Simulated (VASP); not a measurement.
Set up this calculation in VASP 6.6.1, as the native input.

- Task: single point
- Functional: PBE
- Potentials or basis: VASP PAW PBE potentials, release 64 (Zn, In_d, Ga_d, O)
- Cutoff: 520 eV
- k mesh: 12 × 12 × 12
- Occupations: gaussian, width 0.05 eV
- Spin: no spin polarisation
- Dipole correction: no
- Further INCAR settings: ALGO = Normal; EDIFF = 1e-06; NBANDS = 40

The structure of ZnInGaO4 lies in POSCAR:

```
ZnInGaO4
1.0
    1.6803268679      0.9701371695      8.7134054620
   -1.6803268679      0.9701371695      8.7134054620
    0.0000000000     -1.9402743390      8.7134054620
Zn In Ga O
1 1 1 4
Direct
    0.2183820000      0.2183820000      0.2183820000
    0.0123318076      0.0123318076      0.0123318076
    0.7870340000      0.7870340000      0.7870340000
    0.2951430000      0.2951430000      0.2951430000
    0.7113580000      0.7113580000      0.7113580000
    0.1217170000      0.1217170000      0.1217170000
    0.8635990000      0.8635990000      0.8635990000
```

This cell differs from its parent crystal: atom 2 (In) moved +0.250 Å along Cartesian [0 0 1].

One way to write it, as run:

INCAR

```
ALGO = Normal
EDIFF = 1E-6
ENCUT = 520
GGA = PE
ISIF = 2
ISMEAR = 0
LASPH = True
LCHARG = True
LELF = True
LREAL = False
LVHAR = True
LWAVE = False
NBANDS = 40
NELM = 60
PREC = Accurate
SIGMA = 0.05
```

KPOINTS

```
k-points
0
Gamma
  12 12 12
```

Potentials or basis: VASP PAW PBE potentials, release 64 (Zn, In_d, Ga_d, O).

Launch:

```sh
$ cat potpaw_PBE.64/Zn/POTCAR potpaw_PBE.64/In_d/POTCAR potpaw_PBE.64/Ga_d/POTCAR potpaw_PBE.64/O/POTCAR > POTCAR
$ mpirun -np 1 vasp_std > vasp.out
```

It gave:

* Pressure: 1.7 GPa
* Largest force: 3.883 eV/Å
* Band gap on the k mesh: 0.61 eV

Caveat: the cell differs from its parent crystal (atom 2 (In) moved +0.250 Å along Cartesian [0 0 1]); the stress differs along the axes, from -2 to 4 GPa; semilocal functionals underestimate gaps, and a narrow one can read as zero; spin-orbit coupling is left out, which moves the levels of the heavy elements; forces of over 1 eV/Å act on the atoms, so gaps and moduli don't describe the material at rest.

Wall time 100 min on 1 thread of Intel(R) Xeon(R) Platinum 8259CL CPU @ 2.50GHz (Skylake/Cascade Lake), on a shared host, peak memory 1.1 GiB.
